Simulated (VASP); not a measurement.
# PbO (CsCl type) (Pm-3m) in VASP: a series of runs, part 2 of 2

VASP 6.6.1. Earlier steps stand in the parts before.

## (3) Single point, PBE (13.29 Å³/atom)

The input, INCAR:

```
SYSTEM = PbO
ALGO     = Normal         ! electronic algorithm
EDIFF    = 1E-6           ! SCF threshold, eV
ENCUT    = 600            ! plane-wave cutoff, eV
GGA      = PE             ! functional
GGA_COMPAT= .FALSE.      
ISIF     = 2              ! what is computed and relaxed
ISMEAR   = -1             ! smearing method
LASPH    = .TRUE.         ! aspherical terms in the spheres
LCHARG   = .TRUE.         ! write CHGCAR
LELF     = .TRUE.         ! ELF
LREAL    = .FALSE.        ! projectors in reciprocal space
LVHAR    = .TRUE.       
LWAVE    = .FALSE.        ! write WAVECAR
NBANDS   = 17             ! bands
NELM     = 120            ! most SCF steps
PREC     = Accurate       ! precision mode
SIGMA    = 0.05           ! smearing width, eV
```

The input, KPOINTS:

```
k-points
0
G
  13 13 13
  0 0 0
```

The input, POSCAR:

```
PbO
1.0
    2.9842610322      0.0000000000      0.0000000000
    0.0000000000      2.9842610322      0.0000000000
    0.0000000000      0.0000000000      2.9842610322
Pb O
1 1
Direct
    0.0000000000      0.0000000000      0.0000000000
    0.5000000000      0.5000000000      0.5000000000
```

Potentials or basis: VASP PAW PBE potentials, release 64 (Pb_d, O).

Command:

```sh
$ cat potpaw_PBE.64/Pb_d/POTCAR potpaw_PBE.64/O/POTCAR > POTCAR
$ mpirun -np 1 vasp_std > vasp.out
```

OUTCAR:

```text
SYSTEM = PbO
   EDIFF = 1E-6
   ENCUT = 600
   GGA = PE
   ISIF = 2
   ISMEAR = -1
   LASPH = .TRUE.
   LREAL = .FALSE.
   NELM = 120
   PREC = Accurate

 ion  position               nearest neighbor table
   1  0.000  0.000  0.000-   2 2.58   2 2.58   2 2.58   2 2.58   2 2.58   2 2.58   2 2.58   2 2.58

   2  0.500  0.500  0.500-   1 2.58   1 2.58   1 2.58   1 2.58   1 2.58   1 2.58   1 2.58   1 2.58

  LATTYP: Found a simple cubic cell.
 ALAT       =     2.9842610322

  Lattice vectors:

 A1 = (   2.9842610322,   0.0000000000,   0.0000000000)
 A2 = (   0.0000000000,   2.9842610322,   0.0000000000)
 A3 = (   0.0000000000,   0.0000000000,   2.9842610322)

Analysis of symmetry for initial positions (statically):
=====================================================================
 Subroutine PRICEL returns:
 Original cell was already a primitive cell.

 Routine SETGRP: Setting up the symmetry group for a
 simple cubic supercell.

 Subroutine GETGRP returns: Found 48 space group operations
 (whereof 48 operations were pure point group operations)
 out of a pool of 48 trial point group operations.

The static configuration has the point symmetry O_h .

Analysis of symmetry for dynamics (positions and initial velocities):
=====================================================================
 Subroutine PRICEL returns:
 Original cell was already a primitive cell.

 Routine SETGRP: Setting up the symmetry group for a
 simple cubic supercell.

 Subroutine GETGRP returns: Found 48 space group operations
 (whereof 48 operations were pure point group operations)
 out of a pool of 48 trial point group operations.

The dynamic configuration has the point symmetry O_h .

 Subroutine INISYM returns: Found 48 space group operations
 (whereof 48 operations are pure point group operations),
 and found     1 'primitive' translations

----------------------------------------------------------------------------------------

[... 111 lines left out ...]
     AMIX     =   0.40;   BMIX     =  1.00
     AMIX_MAG =   1.60;   BMIX_MAG =  1.00
  volume/ion in A,a.u.               =      13.29        89.68
  Fermi-wavevector in a.u.,A,eV,Ry     =   1.489069  2.813932 30.168540  2.217325
  Thomas-Fermi vector in A             =   2.602024
   LORBIT       =      0    0 simple, 1 ext, 2 COOP (PROOUT), +10 PAW based schemes
   GGA     = PE    functional components
   LHFCALC =     F    Hartree Fock is set to
   AEXX    =    0.0000 exact exchange contribution
   IVDW    =     0    specifies the selected vdW correction
   LEPSILON=     F    determine dielectric tensor
   LRPA    =     F    only Hartree local field effects (RPA)
 non-spin polarized calculation
  energy-cutoff  :      600.00
  volume of cell :       26.58
 maximum number of plane-waves:       912
 NGX is ok and might be reduce to    24

 number of electron      19.9999998 magnetization

 Free energy of the ion-electron system (eV)
  ---------------------------------------------------
  ext. energy  EPLUGINS =         0.00000000
  ---------------------------------------------------
  free energy    TOTEN  =        -9.16098635 eV

  energy without entropy =       -9.16088751  energy(sigma->0) =       -9.16093693

 E-fermi :  10.4315     XC(G=0): -12.3839

 val. band max:       10.1859921127   @ k =   0.4615   0.0769   0.0769
 cond. band min:      10.6540305220   @ k =   0.4615   0.4615   0.4615
 fundamental gap:      0.4680384093
 Fermi energy:        10.4315405720

 k-point     1 :       0.0000    0.0000    0.0000
  band No.  band energies     occupation
      1      -8.8760      2.00000
      2      -7.3293      2.00000
      3      -7.3293      2.00000
      4      -6.1712      2.00000
      5      -6.1712      2.00000
      6      -6.1712      2.00000
[... 457 lines left out ...]
      4      -6.3545      2.00000
      5      -6.2823      2.00000
      6      -5.7178      2.00000
[... 9 lines left out ...]
     16      27.1436      0.00000
     17      28.3020      0.00000

 [... further k-points ...]

------------------------ aborting loop because EDIFF is reached ----------------------------------------

  FORCE on cell =-STRESS in cart. coord.  units (eV):
  Direction    XX          YY          ZZ          XY          YZ          ZX
  --------------------------------------------------------------------------------------
  -------------------------------------------------------------------------------------
  Total        5.8151109      5.8151109      5.8151109      0.0000000      0.0000000      0.0000000
  in kB      350.5566085    350.5566085    350.5566085      0.0000000      0.0000000      0.0000000
  external PRESSURE =     350.5566085 kB  Pullay stress =       0.0000000 kB

 VOLUME and BASIS-vectors are now :
 -----------------------------------------------------------------------------
  energy-cutoff  :      600.00
  volume of cell :       26.58
      direct lattice vectors                 reciprocal lattice vectors
     2.984261032  0.000000000  0.000000000     0.335091331  0.000000000  0.000000000
     0.000000000  2.984261032  0.000000000     0.000000000  0.335091331  0.000000000
     0.000000000  0.000000000  2.984261032     0.000000000  0.000000000  0.335091331

 POSITION                                       TOTAL-FORCE (eV/Angst)
 -----------------------------------------------------------------------------------
      0.00000      0.00000      0.00000         0.000000      0.000000      0.000000
      1.49213      1.49213      1.49213         0.000000      0.000000      0.000000
 -----------------------------------------------------------------------------------
    total drift:                                0.000000      0.000000     -0.000000

  FREE ENERGIE OF THE ION-ELECTRON SYSTEM (eV)
  ---------------------------------------------------
  free  energy   TOTEN  =        -9.1609863474 eV

  energy  without entropy=       -9.1608875068  energy(sigma->0) =       -9.16093693
```

OSZICAR:

```text
N       E                     dE             d eps       ncg     rms          rms(c)
DAV:   1     0.179235976842E+03    0.17924E+03   -0.11468E+04  2938   0.171E+03
DAV:   2     0.106235438211E+01   -0.17817E+03   -0.16987E+03  3115   0.397E+02
DAV:   3    -0.109564754381E+02   -0.12019E+02   -0.11932E+02  3435   0.107E+02
DAV:   4    -0.111785404930E+02   -0.22207E+00   -0.22192E+00  3494   0.142E+01
DAV:   5    -0.111841907266E+02   -0.56502E-02   -0.56497E-02  3843   0.226E+00    0.816E+00
DAV:   6    -0.931154934710E+01    0.18726E+01   -0.10006E+01  4098   0.309E+01    0.365E+00
DAV:   7    -0.917998600020E+01    0.13156E+00   -0.91287E-01  3291   0.897E+00    0.136E+00
DAV:   8    -0.917685890574E+01    0.31271E-02   -0.24144E-01  3713   0.481E+00    0.113E+00
DAV:   9    -0.916090780145E+01    0.15951E-01   -0.30892E-02  3480   0.168E+00    0.112E-01
DAV:  10    -0.916105219759E+01   -0.14440E-03   -0.13544E-03  3903   0.374E-01    0.692E-02
DAV:  11    -0.916100274846E+01    0.49449E-04   -0.41849E-04  3151   0.179E-01    0.382E-02
DAV:  12    -0.916098643496E+01    0.16313E-04   -0.35671E-05  3038   0.511E-02    0.163E-03
DAV:  13    -0.916098634744E+01    0.87521E-07   -0.37670E-07  2195   0.834E-03
   1 F= -.91609863E+01 E0= -.91609369E+01  d E =-.988406E-04
```

It took 15 s on 1 thread of Intel Xeon (Emerald Rapids), shared host; peak memory 0.17 GiB.

Results:

| Item | Value |
| --- | --- |
| Free energy | -9.1610 eV |
| Pressure | 35.1 GPa |
| Band gap on the k mesh | 0.47 eV (least direct gap 0.85 eV) |

Caveat: the cell stands under pressure; spin-orbit coupling is left out, which moves the levels of the heavy elements; an odd mesh through Γ misses points on the zone boundary, where band edges can lie.

## (4) Single point, PBE (14.95 Å³/atom)

This run uses another cell than the first one, of 14.95 Å³/atom.

The input, INCAR:

```
PREC     = Accurate       # precision mode
ENCUT    = 600            # plane-wave cutoff, eV
EDIFF    = 1E-6           # SCF threshold, eV
ISMEAR   = -1             # smearing method
SIGMA    = 0.05           # smearing width, eV
LREAL    = F              # projectors in reciprocal space
LASPH    = T              # aspherical terms in the spheres
NELM     = 120            # most SCF steps
ALGO     = Normal         # electronic algorithm
ISIF     = 2              # what is computed and relaxed
LWAVE    = F              # write WAVECAR
LCHARG   = F              # write CHGCAR
GGA      = PE             # functional
NBANDS   = 17             # bands
GGA_COMPAT= F
```

The input, KPOINTS:

```
Automatic mesh
0
Gamma
  13 13 13
```

The input, POSCAR:

```
PbO
1.0
    3.1037565484      0.0000000000      0.0000000000
    0.0000000000      3.1037565484      0.0000000000
    0.0000000000      0.0000000000      3.1037565484
Pb O
1 1
Direct
    0.0000000000      0.0000000000      0.0000000000
    0.5000000000      0.5000000000      0.5000000000
```

Command:

```sh
$ cat potpaw_PBE.64/Pb_d/POTCAR potpaw_PBE.64/O/POTCAR > POTCAR
$ mpirun -np 1 vasp_std > vasp.out
```

Wall time 26 s (1 thread of Intel Xeon (Emerald Rapids), shared host); peak memory 0.19 GiB.

It converged, with:

| Property | Result |
| --- | --- |
| Free energy | -9.6354 eV |
| Pressure | 12.4 GPa |
| Band gap on the k mesh | 0.64 eV (least direct gap 0.73 eV) |

Levels at points of the mesh, in eV from the valence-band top:
```
           k point  band 8  band 9  band 10  band 11  band 12  band 13
(0.00, 0.00, 0.00)   -2.14   -2.14    -2.14     9.22     9.22     9.22
```

Caveat: the cell stands under pressure; spin-orbit coupling is left out, which moves the levels of the heavy elements; an odd mesh through Γ misses points on the zone boundary, where band edges can lie.
